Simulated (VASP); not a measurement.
Wanted: the native input for a VASP 6.6.1 run.

```yaml
Task: single point
Functional: PBE
Potentials_or_basis: VASP PAW PBE potentials, release 64 (Ag_sv_GW)
Cutoff: 630 eV
k_mesh: 6 × 6 × 4
Occupations: gaussian, width 0.1 eV
Spin: no spin polarisation
Dipole_correction: no
Further_INCAR_settings: ALGO = Normal; EDIFF = 1e-06; NBANDS = 46
```

The structure of Ag lies in POSCAR:

```
Ag
1.0
    2.9675470756     -1.7697371651      0.0000000000
    2.9675470756      1.7697371651      0.0000000000
   -1.6575207213      0.0000000000      7.6832707378
Ag
4
Direct
    0.0504000000      0.0504000000      0.0996000000
    0.9496000000      0.9496000000      0.9004000000
    0.5050000000      0.5050000000      0.6000000000
    0.4950000000      0.4950000000      0.4000000000
```

One way to write it, as run:

INCAR

```
SYSTEM = Ag
PREC = Accurate
ENCUT = 630
EDIFF = 1E-6
ISMEAR = 0
SIGMA = 0.1
LREAL = .False.
LASPH = .True.
NELM = 120
ALGO = Normal
ISIF = 2
LWAVE = .False.
LCHARG = .False.
GGA = PE
NBANDS = 46
GGA_COMPAT = .False.
```

KPOINTS

```
Automatic mesh
0
Gamma
  6 6 4
  0 0 0
```

Potentials or basis: VASP PAW PBE potentials, release 64 (Ag_sv_GW).

Launch:

```console
$ cat potpaw_PBE.64/Ag_sv_GW/POTCAR > POTCAR
$ mpirun -np 1 vasp_std > vasp.out
```

Results of the run:

| Property | Result |
| --- | --- |
| Pressure | 201.5 GPa |
| Largest force | 102.968 eV/Å |
| Band gap on the k mesh | zero (bands 38 and 39 overlap by 0.61 eV) |

Caveat: atoms lie so close that the PAW spheres overlap strongly, which falsifies energies and pressures; the stress differs along the axes, from -7 to 600 GPa; forces of over 1 eV/Å act on the atoms, so gaps and moduli don't describe the material at rest.

Wall time 5.4 min on 1 thread of Intel(R) Xeon(R) Platinum 8259CL CPU @ 2.50GHz (Skylake/Cascade Lake), on a shared host, peak memory 0.34 GiB.
